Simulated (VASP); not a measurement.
# MgO (Fm-3m) in VASP: single point with PBE

Aim: the single point of MgO with PBE.

Program: VASP 6.6.1. These are calculated values, not measurements. Logs are shortened: lines on timing, memory, paths and dates and some standing lists are left out, and cuts for length are marked.

## Step 1: The cell of the first run

The structure is cubic, space group Fm-3m (No. 225). The conventional cell has a = 4.232 Å, b = 4.232 Å, c = 4.232 Å, α = 90.00°, β = 90.00°, γ = 90.00°. Within 2.8 Å of Mg (site symmetry m-3m) lie 6 O at 2.12 Å. Within 2.8 Å of O (site symmetry m-3m) lie 6 Mg at 2.12 Å.

## Step 2: Single point, PBE

Input file INCAR:

```
SYSTEM = MgO
PREC     = Accurate       ! precision mode
ENCUT    = 840            ! plane-wave cutoff, eV
EDIFF    = 1E-6           ! SCF threshold, eV
ISMEAR   = -1             ! smearing method
SIGMA    = 0.02           ! smearing width, eV
LREAL    = .False.        ! projectors in reciprocal space
LASPH    = .True.         ! aspherical terms in the spheres
NELM     = 120            ! most SCF steps
ALGO     = Normal         ! electronic algorithm
ISIF     = 2              ! what is computed and relaxed
LWAVE    = .False.        ! write WAVECAR
LCHARG   = .False.        ! write CHGCAR
GGA      = PE             ! functional
NBANDS   = 15             ! bands
GGA_COMPAT= .False.
```

Input file KPOINTS:

```
regular mesh
0
Gamma
  9 9 9
  0 0 0
```

Input file POSCAR:

```
MgO
1.0
    0.0000000000      2.1160000000      2.1160000000
    2.1160000000      0.0000000000      2.1160000000
    2.1160000000      2.1160000000      0.0000000000
Mg O
1 1
Direct
    0.0000000000      0.0000000000      0.0000000000
    0.5000000000      0.5000000000      0.5000000000
```

Potentials or basis: VASP PAW PBE potentials, release 64 (Mg_sv, O).

Run with:

```console
cat potpaw_PBE.64/Mg_sv/POTCAR potpaw_PBE.64/O/POTCAR > POTCAR
mpirun -np 1 vasp_std > vasp.out
```

OUTCAR:

```text
SYSTEM = MgO
   PREC = Accurate
   ENCUT = 840
   EDIFF = 1E-6
   ISMEAR = -1
   LREAL = .False.
   LASPH = .True.
   NELM = 120
   ISIF = 2
   GGA = PE

 ion  position               nearest neighbor table
   1  0.000  0.000  0.000-   2 2.12   2 2.12   2 2.12   2 2.12   2 2.12   2 2.12
   2  0.500  0.500  0.500-   1 2.12   1 2.12   1 2.12   1 2.12   1 2.12   1 2.12

  LATTYP: Found a face centered cubic cell.
 ALAT       =     4.2320000000

  Lattice vectors:

 A1 = (   0.0000000000,   2.1160000000,   2.1160000000)
 A2 = (   2.1160000000,   0.0000000000,   2.1160000000)
 A3 = (   2.1160000000,   2.1160000000,   0.0000000000)

Analysis of symmetry for initial positions (statically):
=====================================================================
 Subroutine PRICEL returns:
 Original cell was already a primitive cell.

 Routine SETGRP: Setting up the symmetry group for a
 face centered cubic supercell.

 Subroutine GETGRP returns: Found 48 space group operations
 (whereof 48 operations were pure point group operations)
 out of a pool of 48 trial point group operations.

The static configuration has the point symmetry O_h .

Analysis of symmetry for dynamics (positions and initial velocities):
=====================================================================
 Subroutine PRICEL returns:
 Original cell was already a primitive cell.

 Routine SETGRP: Setting up the symmetry group for a
 face centered cubic supercell.

 Subroutine GETGRP returns: Found 48 space group operations
 (whereof 48 operations were pure point group operations)
 out of a pool of 48 trial point group operations.

The dynamic configuration has the point symmetry O_h .

 Subroutine INISYM returns: Found 48 space group operations
 (whereof 48 operations are pure point group operations),
 and found     1 'primitive' translations

----------------------------------------------------------------------------------------

                                     Primitive cell

  volume of cell :      18.9486

  direct lattice vectors                    reciprocal lattice vectors
     0.000000000  2.116000000  2.116000000    -0.236294896  0.236294896  0.236294896
     2.116000000  0.000000000  2.116000000     0.236294896 -0.236294896  0.236294896
     2.116000000  2.116000000  0.000000000     0.236294896  0.236294896 -0.236294896

  length of vectors
     2.992475898  2.992475898  2.992475898     0.409274765  0.409274765  0.409274765

  position of ions in fractional coordinates (direct lattice)
     0.000000000  0.000000000  0.000000000
     0.500000000  0.500000000  0.500000000

  ion indices of the primitive-cell ions
   primitive index   ion index
                 1           1
                 2           2

----------------------------------------------------------------------------------------

 KPOINTS: regular mesh

Automatic generation of k-mesh.
 Grid dimensions read from file:
 generate k-points for:    9    9    9

 Generating k-lattice:

  Cartesian coordinates                     Fractional coordinates (reciprocal lattice)
    -0.026254988  0.026254988  0.026254988     0.111111111  0.000000000  0.000000000
     0.026254988 -0.026254988  0.026254988     0.000000000  0.111111111  0.000000000
     0.026254988  0.026254988 -0.026254988     0.000000000  0.000000000  0.111111111

  Length of vectors
     0.045474974  0.045474974  0.045474974

  Shift w.r.t. Gamma in fractional coordinates (k-lattice)
     0.000000000  0.000000000  0.000000000

 Subroutine IBZKPT returns following result:
 ===========================================

 Found     35 irreducible k-points:

 Following reciprocal coordinates:
            Coordinates               Weight
  0.000000  0.000000  0.000000      1.000000
  0.111111  0.000000  0.000000      8.000000
  0.222222  0.000000  0.000000      8.000000
  0.333333  0.000000  0.000000      8.000000
  0.444444  0.000000  0.000000      8.000000
  0.111111  0.111111  0.000000      6.000000
[... 16 lines left out ...]
 -0.333333  0.333333  0.000000     12.000000
  0.444444  0.444444  0.000000      6.000000
 [... further k-points ...]
   k-points           NKPTS =     35   k-points in BZ     NKDIM =     35   number of bands    NBANDS=     15
   number of dos      NEDOS =    301   number of ions     NIONS =      2
   total plane-waves  NPLWV =  21952
   dimension x,y,z NGX =    28 NGY =   28 NGZ =   28
   dimension x,y,z NGXF=    56 NGYF=   56 NGZF=   56
   ions per type =               1   1
   NGX,Y,Z   is equivalent  to a cutoff of  15.56, 15.56, 15.56 a.u.
   NGXF,Y,Z  is equivalent  to a cutoff of  31.11, 31.11, 31.11 a.u.
 SYSTEM =  MgO
   PREC   = accura    normal or accurate (medium, high low for compatibility)
   ISTART =      0    job   : 0-new  1-cont  2-samecut
   ICHARG =      2    charge: 1-file 2-atom 10-const
   ISPIN  =      1    spin polarized calculation?
   LNONCOLLINEAR =      F non collinear calculations
   LSORBIT =      F    spin-orbit coupling
   LASPH  =      T    aspherical Exc in radial PAW
   ENCUT  =  840.0 eV  61.74 Ry    7.86 a.u.   7.07  7.07  7.07*2*pi/ulx,y,z
   NELM   =    120;   NELMIN=  2; NELMDL= -5     # of ELM steps
   EDIFF  = 0.1E-05   stopping-criterion for ELM
   LREAL  =      F    real-space projection
   EDIFFG = 0.1E-04   stopping-criterion for IOM
   NSW    =      0    number of steps for IOM
   IBRION =     -1    ionic relax: 0-MD 1-quasi-New 2-CG
   NFREE  =      0    steps in history (QN), initial steepest desc. (CG)
   ISIF   =      2    stress and relaxation
   ISYM   =      2    0-nonsym 1-usesym 2-fastsym
   POTIM  = 0.5000    time-step for ionic-motion
   TEBEG  =    0.0;   TEEND  =   0.0 temperature during run
   PSTRESS=    0.0 pullay stress
   NELECT =      16.0000    total number of electrons
   NUPDOWN=      -1.0000    fix difference up-down
   EMIN   =  10.00;   EMAX   =-10.00  energy-range for DOS
   EFERMI =   0.00;   METHOD = LEGACY
   ISMEAR =    -1;   SIGMA  =   0.02  broadening in eV -4-tet -1-fermi 0-gaus
   EFERMI_NEDOS =   21; number of points for ismear=-14 and -15
   IALGO  =     38    algorithm
   IMIX   =      4    mixing-type and parameters
     AMIX     =   0.40;   BMIX     =  1.00
     AMIX_MAG =   1.60;   BMIX_MAG =  1.00
  volume/ion in A,a.u.               =       9.47        63.94
  Fermi-wavevector in a.u.,A,eV,Ry     =   1.547352  2.924072 32.576411  2.394299
  Thomas-Fermi vector in A             =   2.652458
   LORBIT       =      0    0 simple, 1 ext, 2 COOP (PROOUT), +10 PAW based schemes
   GGA     = PE    functional components
   LHFCALC =     F    Hartree Fock is set to
   AEXX    =    0.0000 exact exchange contribution
   IVDW    =     0    specifies the selected vdW correction
   LEPSILON=     F    determine dielectric tensor
   LRPA    =     F    only Hartree local field effects (RPA)
 non-spin polarized calculation
  energy-cutoff  :      840.00
  volume of cell :       18.95
 maximum number of plane-waves:      1067
   NGX = 15   NGY = 15   NGZ = 15

 number of electron      15.9999996 magnetization

 Free energy of the ion-electron system (eV)
  ---------------------------------------------------
  ext. energy  EPLUGINS =         0.00000000
  ---------------------------------------------------
  free energy    TOTEN  =       -11.88165494 eV

  energy without entropy =      -11.88165494  energy(sigma->0) =      -11.88165494

 E-fermi :   3.1831     XC(G=0): -11.3200

 val. band max:        2.8143244661   @ k =   0.0000   0.0000   0.0000
 cond. band min:       7.4178081280   @ k =   0.0000   0.0000   0.0000
 fundamental gap:      4.6034836619
 Fermi energy:         3.1830962346

 k-point     1 :       0.0000    0.0000    0.0000
  band No.  band energies     occupation
      1     -69.5032      2.00000
      2     -36.2295      2.00000
      3     -36.2295      2.00000
      4     -36.2295      2.00000
      5     -14.3627      2.00000
      6       2.8143      2.00000
      7       2.8143      2.00000
      8       2.8143      2.00000
      9       7.4178      0.00000
     10      18.5398      0.00000
     11      18.5398      0.00000
     12      18.5398      0.00000
     13      22.4154      0.00000
     14      24.1803      0.00000
     15      24.1803      0.00000

 k-point     2 :       0.1111    0.0000    0.0000
  band No.  band energies     occupation
      1     -69.5019      2.00000
      2     -36.2390      2.00000
      3     -36.2304      2.00000
      4     -36.2304      2.00000
      5     -14.2326      2.00000
      6       2.0377      2.00000
      7       2.7337      2.00000
      8       2.7337      2.00000
      9       8.1709      0.00000
     10      17.1015      0.00000
     11      18.8246      0.00000
     12      18.8246      0.00000
     13      23.3323      0.00000
     14      23.3323      0.00000
     15      24.2846      0.00000

 k-point     3 :       0.2222    0.0000    0.0000
  band No.  band energies     occupation
      1     -69.4996      2.00000
      2     -36.2635      2.00000
      3     -36.2329      2.00000
      4     -36.2329      2.00000
      5     -13.8842      2.00000
      6       0.5585      2.00000
      7       2.5369      2.00000
      8       2.5369      2.00000
      9       9.4971      0.00000
     10      15.5400      0.00000
     11      19.3144      0.00000
     12      19.3144      0.00000
     13      22.7343      0.00000
     14      22.7343      0.00000
     15      24.7975      0.00000
[... 343 lines left out ...]
 k-point    23 :      -0.3333    0.3333    0.0000
  band No.  band energies     occupation
      1     -69.4931      2.00000
      2     -36.2828      2.00000
      3     -36.2787      2.00000
      4     -36.2461      2.00000
      5     -12.8829      2.00000
      6      -0.3543      2.00000
      7      -0.1841      2.00000
      8       1.8359      2.00000
      9      13.0341      0.00000
     10      14.9116      0.00000
     11      15.1809      0.00000
     12      20.4214      0.00000
     13      21.4719      0.00000
     14      25.8674      0.00000
     15      30.1262      0.00000

 k-point    24 :       0.4444    0.4444    0.0000
  band No.  band energies     occupation
      1     -69.4927      2.00000
      2     -36.2971      2.00000
      3     -36.2560      2.00000
      4     -36.2560      2.00000
      5     -12.9177      2.00000
      6      -1.1151      2.00000
      7       1.5275      2.00000
      8       1.5275      2.00000
      9      12.0231      0.00000
     10      12.6400      0.00000
     11      15.7836      0.00000
     12      21.5048      0.00000
     13      21.5048      0.00000
     14      28.0982      0.00000
     15      29.1323      0.00000

 [... further k-points ...]

------------------------ aborting loop because EDIFF is reached ----------------------------------------

  FORCE on cell =-STRESS in cart. coord.  units (eV):
  Direction    XX          YY          ZZ          XY          YZ          ZX
  --------------------------------------------------------------------------------------
  -------------------------------------------------------------------------------------
  Total        0.2892512      0.2892512      0.2892512     -0.0000000     -0.0000000      0.0000000
  in kB       24.4573129     24.4573129     24.4573129     -0.0000000     -0.0000000      0.0000000
  external PRESSURE =      24.4573129 kB  Pullay stress =       0.0000000 kB

 VOLUME and BASIS-vectors are now :
 -----------------------------------------------------------------------------
  energy-cutoff  :      840.00
  volume of cell :       18.95
      direct lattice vectors                 reciprocal lattice vectors
     0.000000000  2.116000000  2.116000000    -0.236294896  0.236294896  0.236294896
     2.116000000  0.000000000  2.116000000     0.236294896 -0.236294896  0.236294896
     2.116000000  2.116000000  0.000000000     0.236294896  0.236294896 -0.236294896

 POSITION                                       TOTAL-FORCE (eV/Angst)
 -----------------------------------------------------------------------------------
      0.00000      0.00000      0.00000        -0.000000      0.000000      0.000000
      2.11600      2.11600      2.11600         0.000000     -0.000000     -0.000000
 -----------------------------------------------------------------------------------
    total drift:                                0.000000      0.000000      0.000000

  FREE ENERGIE OF THE ION-ELECTRON SYSTEM (eV)
  ---------------------------------------------------
  free  energy   TOTEN  =       -11.8816549425 eV

  energy  without entropy=      -11.8816549425  energy(sigma->0) =      -11.88165494
```

It took 15 s on 1 thread of AMD EPYC 7R13 (Zen 3), shared host; peak memory 0.13 GiB.

Results:

```
Free energy            : -11.8817 eV
Pressure               : 2.4 GPa
Band gap on the k mesh : 4.60 eV
```

A hybrid or GW would open this gap; PBE tends to underestimate it.
